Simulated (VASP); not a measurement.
# Al4B3Sb (I4mm) in VASP: single point with PBE

Aim: the single point of Al4B3Sb with PBE.

Everything below comes from runs of VASP 6.6.1. Logs are shortened: lines on timing, memory, paths and dates and some standing lists are left out, and cuts for length are marked.

### 1 The cell of the first run

It takes space group I4mm (No. 107, tetragonal). The conventional cell has a = 5.568 Å, b = 5.568 Å, c = 9.381 Å, α = 90.00°, β = 90.00°, γ = 90.00°. Al (site symmetry m) has 3 B at 2.15 to 2.17 Å and 4 Al at 2.75 to 2.82 Å and 1 Sb at 2.90 Å within 3.0 Å. B (site symmetry 2mm) has 4 Al at 2.15 Å within 2.8 Å. Within 2.9 Å of B (site symmetry 4mm) lie 4 Al at 2.17 Å. Sb (site symmetry 4mm) has 8 Al at 2.90 to 3.23 Å and 5 B at 3.27 to 3.55 Å within 3.8 Å.

The cell was generated, and may not be a known phase.

### 2 Single point, PBE

INCAR

```
  PREC = Accurate
  ENCUT = 500
  EDIFF = 1E-6
  ISMEAR = 0
  SIGMA = 0.2
  LREAL = False
  LASPH = True
  NELM = 120
  ALGO = Normal
  ISIF = 2
  LWAVE = False
  LCHARG = False
  GGA = PE
  NBANDS = 23
  GGA_COMPAT = False
```

KPOINTS

```
Automatic mesh
0
Gamma
  4 4 4
```

POSCAR

```
Al4B3Sb
1.0
   -2.7840676025      2.7840676025      4.6904246779
    2.7840676025     -2.7840676025      4.6904246779
    2.7840676025      2.7840676025     -4.6904246779
Al B Sb
4 3 1
Direct
    0.0698325510      0.0698325510      0.4938434792
    0.5759890718      0.5759890718      0.5061565208
    0.0698325510      0.5759890718      0.0000000000
    0.5759890718      0.0698325510      0.0000000000
   -0.0852497507      0.4147502493      0.5000000000
    0.4147502493     -0.0852497507      0.5000000000
    0.7193351434      0.7193351434      0.0000000000
    0.0980806525      0.0980806525      0.0000000000
```

Potentials or basis: VASP PAW PBE potentials, release 64 (Al, B, Sb).

On the command line:

```bash
cat potpaw_PBE.64/Al/POTCAR potpaw_PBE.64/B/POTCAR potpaw_PBE.64/Sb/POTCAR > POTCAR
mpirun -np 1 vasp_std > vasp.out
```

OUTCAR:

```text
PREC = Accurate
   ENCUT = 500
   EDIFF = 1E-6
   ISMEAR = 0
   LREAL = False
   LASPH = True
   NELM = 120
   ISIF = 2
   GGA = PE

 ion  position               nearest neighbor table
   1  0.070  0.070  0.494-   5 2.15   6 2.15   7 2.17   4 2.75   3 2.75   3 2.82   4 2.82   8 2.90
                             8 3.23
   2  0.576  0.576  0.506-   5 2.15   6 2.15   7 2.17   4 2.75   3 2.75   4 2.82   3 2.82   8 2.90
                             8 3.23
   3  0.070  0.576  0.000-   6 2.15   5 2.15   7 2.17   2 2.75   1 2.75   2 2.82   1 2.82   8 2.90
                             8 3.23
   4  0.576  0.070  0.000-   5 2.15   6 2.15   7 2.17   2 2.75   1 2.75   2 2.82   1 2.82   8 2.90
                             8 3.23
   5  0.915  0.415  0.500-   2 2.15   3 2.15   4 2.15   1 2.15
   6  0.415  0.915  0.500-   2 2.15   4 2.15   3 2.15   1 2.15
   7  0.719  0.719  0.000-   3 2.17   4 2.17   1 2.17   2 2.17
   8  0.098  0.098  0.000-   1 2.90   4 2.90   3 2.90   2 2.90   2 3.23   4 3.23   3 3.23   1 3.23

  LATTYP: Found a body centered tetragonal cell.
 ALAT       =     5.5681352050
 C/A-ratio  =     1.6847380695

  Lattice vectors:

 A1 = (  -2.7840676025,   2.7840676025,   4.6904246779)
 A2 = (   2.7840676025,  -2.7840676025,   4.6904246779)
 A3 = (   2.7840676025,   2.7840676025,  -4.6904246779)

Analysis of symmetry for initial positions (statically):
=====================================================================
 Subroutine PRICEL returns:
 Original cell was already a primitive cell.

 Routine SETGRP: Setting up the symmetry group for a
 body centered tetragonal supercell.

 Subroutine GETGRP returns: Found  8 space group operations
 (whereof  8 operations were pure point group operations)
 out of a pool of 16 trial point group operations.

The static configuration has the point symmetry C_4v.

Analysis of symmetry for dynamics (positions and initial velocities):
=====================================================================
 Subroutine PRICEL returns:
 Original cell was already a primitive cell.

 Routine SETGRP: Setting up the symmetry group for a
 body centered tetragonal supercell.

 Subroutine GETGRP returns: Found  8 space group operations
 (whereof  8 operations were pure point group operations)
 out of a pool of 16 trial point group operations.

The dynamic configuration has the point symmetry C_4v.

 Subroutine INISYM returns: Found  8 space group operations
 (whereof  8 operations are pure point group operations),
 and found     1 'primitive' translations

----------------------------------------------------------------------------------------

                                     Primitive cell

  volume of cell :     145.4225

  direct lattice vectors                    reciprocal lattice vectors
    -2.784067602  2.784067602  4.690424678     0.000000000  0.179593340  0.106600155
     2.784067602 -2.784067602  4.690424678     0.179593340  0.000000000  0.106600155
     2.784067602  2.784067602 -4.690424678     0.179593340  0.179593340  0.000000000

  length of vectors
     6.123899778  6.123899778  6.123899778     0.208847698  0.208847698  0.253983337

  position of ions in fractional coordinates (direct lattice)
     0.069832551  0.069832551  0.493843479
     0.575989072  0.575989072  0.506156521
     0.069832551  0.575989072  0.000000000
     0.575989072  0.069832551  0.000000000
     0.914750249  0.414750249  0.500000000
     0.414750249  0.914750249  0.500000000
     0.719335143  0.719335143  0.000000000
     0.098080653  0.098080653  0.000000000

  ion indices of the primitive-cell ions
   primitive index   ion index
                 1           1
                 2           2
                 3           3
                 4           4
                 5           5
                 6           6
                 7           7
                 8           8

----------------------------------------------------------------------------------------

 KPOINTS: Automatic mesh

Automatic generation of k-mesh.
 Grid dimensions read from file:
 generate k-points for:    4    4    4

 Generating k-lattice:

  Cartesian coordinates                     Fractional coordinates (reciprocal lattice)
     0.000000000  0.044898335  0.026650039     0.250000000 -0.000000000  0.000000000
     0.044898335  0.000000000  0.026650039    -0.000000000  0.250000000  0.000000000
     0.044898335  0.044898335  0.000000000     0.000000000  0.000000000  0.250000000

  Length of vectors
     0.052211925  0.052211925  0.063495834

  Shift w.r.t. Gamma in fractional coordinates (k-lattice)
     0.000000000  0.000000000  0.000000000

 Subroutine IBZKPT returns following result:
 ===========================================

 Found     13 irreducible k-points:

 Following reciprocal coordinates:
            Coordinates               Weight
  0.000000  0.000000  0.000000      1.000000
  0.250000  0.000000 -0.000000      8.000000
  0.500000  0.000000 -0.000000      4.000000
  0.250000  0.250000 -0.000000      8.000000
  0.500000  0.250000 -0.000000     16.000000
 -0.250000  0.250000  0.000000      4.000000
  0.500000  0.500000 -0.000000      2.000000
  0.250000  0.250000  0.250000      2.000000
 -0.250000  0.250000  0.250000      4.000000
  0.500000  0.500000  0.250000      4.000000
 -0.250000  0.500000  0.250000      8.000000
 -0.250000 -0.250000  0.250000      2.000000
  0.500000  0.500000  0.500000      1.000000
   k-points           NKPTS =     13   k-points in BZ     NKDIM =     13   number of bands    NBANDS=     23
   number of dos      NEDOS =    301   number of ions     NIONS =      8
   total plane-waves  NPLWV = 110592
   dimension x,y,z NGX =    48 NGY =   48 NGZ =   48
   dimension x,y,z NGXF=    96 NGYF=   96 NGZF=   96
   ions per type =               4   3   1
   NGX,Y,Z   is equivalent  to a cutoff of  13.03, 13.03, 13.03 a.u.
   NGXF,Y,Z  is equivalent  to a cutoff of  26.06, 26.06, 26.06 a.u.
 SYSTEM =  unknown system
   PREC   = accura    normal or accurate (medium, high low for compatibility)
   ISTART =      0    job   : 0-new  1-cont  2-samecut
   ICHARG =      2    charge: 1-file 2-atom 10-const
   ISPIN  =      1    spin polarized calculation?
   LNONCOLLINEAR =      F non collinear calculations
   LSORBIT =      F    spin-orbit coupling
   LASPH  =      T    aspherical Exc in radial PAW
   ENCUT  =  500.0 eV  36.75 Ry    6.06 a.u.  11.17 11.17 11.17*2*pi/ulx,y,z
   NELM   =    120;   NELMIN=  2; NELMDL= -5     # of ELM steps
   EDIFF  = 0.1E-05   stopping-criterion for ELM
   LREAL  =      F    real-space projection
   EDIFFG = 0.1E-04   stopping-criterion for IOM
   NSW    =      0    number of steps for IOM
   IBRION =     -1    ionic relax: 0-MD 1-quasi-New 2-CG
   NFREE  =      0    steps in history (QN), initial steepest desc. (CG)
   ISIF   =      2    stress and relaxation
   ISYM   =      2    0-nonsym 1-usesym 2-fastsym
   POTIM  = 0.5000    time-step for ionic-motion
   TEBEG  =    0.0;   TEEND  =   0.0 temperature during run
   PSTRESS=    0.0 pullay stress
   NELECT =      26.0000    total number of electrons
   NUPDOWN=      -1.0000    fix difference up-down
   EMIN   =  10.00;   EMAX   =-10.00  energy-range for DOS
   EFERMI =   0.00;   METHOD = LEGACY
   ISMEAR =     0;   SIGMA  =   0.20  broadening in eV -4-tet -1-fermi 0-gaus
   EFERMI_NEDOS =   21; number of points for ismear=-14 and -15
   IALGO  =     38    algorithm
   IMIX   =      4    mixing-type and parameters
     AMIX     =   0.40;   BMIX     =  1.00
     AMIX_MAG =   1.60;   BMIX_MAG =  1.00
  volume/ion in A,a.u.               =      18.18       122.67
  Fermi-wavevector in a.u.,A,eV,Ry     =   0.922264  1.742827 11.572726  0.850571
  Thomas-Fermi vector in A             =   2.047772
   LORBIT       =      0    0 simple, 1 ext, 2 COOP (PROOUT), +10 PAW based schemes
   GGA     = PE    functional components
   LHFCALC =     F    Hartree Fock is set to
   AEXX    =    0.0000 exact exchange contribution
   IVDW    =     0    specifies the selected vdW correction
   LEPSILON=     F    determine dielectric tensor
   LRPA    =     F    only Hartree local field effects (RPA)
 non-spin polarized calculation
 Gauss-broadening in eV      SIGMA  =   0.20
  energy-cutoff  :      500.00
  volume of cell :      145.42
 maximum number of plane-waves:      3714
 NGX is ok and might be reduce to    48

 number of electron      26.0000000 magnetization

 Free energy of the ion-electron system (eV)
  ---------------------------------------------------
  ext. energy  EPLUGINS =         0.00000000
  ---------------------------------------------------
  free energy    TOTEN  =       -33.43816185 eV

  energy without entropy =      -33.36071411  energy(sigma->0) =      -33.39943798

 E-fermi :   4.8884     XC(G=0):  -9.3038

 val. band max:        4.8548623265   @ k =   0.2500   0.0000  -0.0000
 cond. band min:       4.9105589854   @ k =   0.5000   0.5000  -0.0000
 fundamental gap:      0.0556966589
 Fermi energy:         4.8884152371

 k-point     1 :       0.0000    0.0000    0.0000
  band No.  band energies     occupation
      1      -6.4227      2.00000
      2      -2.9873      2.00000
      3      -2.3285      2.00000
      4      -1.2192      2.00000
      5      -0.4963      2.00000
      6      -0.4963      2.00000
[... 15 lines left out ...]
     22      10.6713      0.00000
     23      11.7208      0.00000

 k-point     2 :       0.2500    0.0000   -0.0000
  band No.  band energies     occupation
      1      -6.1089      2.00000
      2      -3.6003      2.00000
      3      -2.8615      2.00000
      4      -1.6083      2.00000
      5      -0.3880      2.00000
      6       0.0852      2.00000
[... 15 lines left out ...]
     22      10.9237      0.00000
     23      11.0354      0.00000
[... 258 lines left out ...]
     22       9.8855      0.00000
     23      10.1060      0.00000

 k-point    13 :       0.5000    0.5000    0.5000
  band No.  band energies     occupation
      1      -5.5050      2.00000
      2      -4.7517      2.00000
      3      -2.4687      2.00000
      4      -1.8028      2.00000
      5      -1.0984      2.00000
      6      -1.0984      2.00000
[... 15 lines left out ...]
     22       8.7300      0.00000
     23      10.4527      0.00000

------------------------ aborting loop because EDIFF is reached ----------------------------------------

  FORCE on cell =-STRESS in cart. coord.  units (eV):
  Direction    XX          YY          ZZ          XY          YZ          ZX
  --------------------------------------------------------------------------------------
  -------------------------------------------------------------------------------------
  Total       -0.0658917     -0.0658917      0.1210099      0.0000000     -0.0000000      0.0000000
  in kB       -0.7259545     -0.7259545      1.3332137      0.0000000     -0.0000000      0.0000000
  external PRESSURE =      -0.0395651 kB  Pullay stress =       0.0000000 kB

 VOLUME and BASIS-vectors are now :
 -----------------------------------------------------------------------------
  energy-cutoff  :      500.00
  volume of cell :      145.42
      direct lattice vectors                 reciprocal lattice vectors
    -2.784067602  2.784067602  4.690424678     0.000000000  0.179593340  0.106600155
     2.784067602 -2.784067602  4.690424678     0.179593340  0.000000000  0.106600155
     2.784067602  2.784067602 -4.690424678     0.179593340  0.179593340  0.000000000

 POSITION                                       TOTAL-FORCE (eV/Angst)
 -----------------------------------------------------------------------------------
      1.37489      1.37489     -1.66125         0.008877      0.008877      0.008832
      1.40917      1.40917      3.02918        -0.008877     -0.008877      0.008832
      1.40917     -1.40917      3.02918        -0.008877      0.008877      0.008832
     -1.40917      1.40917      3.02918         0.008877     -0.008877      0.008832
      0.00000      2.78407      3.89071        -0.000000     -0.000000     -0.016154
      2.78407      0.00000      3.89071         0.000000      0.000000     -0.016154
      0.00000      0.00000      6.74797        -0.000000     -0.000000     -0.005791
      0.00000      0.00000      0.92008         0.000000     -0.000000      0.002770
 -----------------------------------------------------------------------------------
    total drift:                               -0.000000     -0.000000      0.000531

  FREE ENERGIE OF THE ION-ELECTRON SYSTEM (eV)
  ---------------------------------------------------
  free  energy   TOTEN  =       -33.4381618489 eV

  energy  without entropy=      -33.3607141071  energy(sigma->0) =      -33.39943798
```

It took 70 s on 1 thread of Intel Xeon 8481C, shared host; peak memory 0.33 GiB.

Results:

* Free energy: -33.4382 eV
* Pressure: 0.0 GPa
* Largest force: 0.016 eV/Å
* Band gap on the k mesh: zero (bands 13 and 14 overlap by 0.47 eV)

Forces in eV/Å, atoms in the order of the input:
```
Al   0.009  0.009  0.009
Al  -0.009 -0.009  0.009
Al  -0.009  0.009  0.009
Al   0.009 -0.009  0.009
B    0.000  0.000 -0.016
B    0.000  0.000 -0.016
B    0.000  0.000 -0.006
Sb   0.000  0.000  0.003
```

Stress tensor (GPa, compression positive):
```
-0.07  0.00  0.00
 0.00 -0.07  0.00
 0.00  0.00  0.13
```

Levels at points of the mesh, in eV from the Fermi level:
```
           k point  band 9  band 10  band 11  band 12  band 13  band 14  band 15  band 16  band 17  band 18
(0.00, 0.00, 0.00)   -3.15    -2.49    -2.49    -1.28    -1.22     0.30     1.02     1.30     1.30     2.74
(0.50, 0.00, 0.00)   -2.33    -2.02    -1.44    -0.59    -0.24    -0.10     0.05     1.47     3.23     4.04
(0.50, 0.50, 0.00)   -1.66    -1.36    -1.33    -1.07    -0.84     0.02     0.30     1.55     3.18     3.30
(0.50, 0.50, 0.50)   -2.05    -0.94    -0.47    -0.47    -0.22    -0.22     0.04     0.40     1.26     1.69
```

Caveat: semilocal functionals underestimate gaps, and a narrow one can read as zero; spin-orbit coupling is left out, which moves the levels of the heavy elements.

The gap in the log of VASP goes by the Fermi energy; the results here count the filled bands.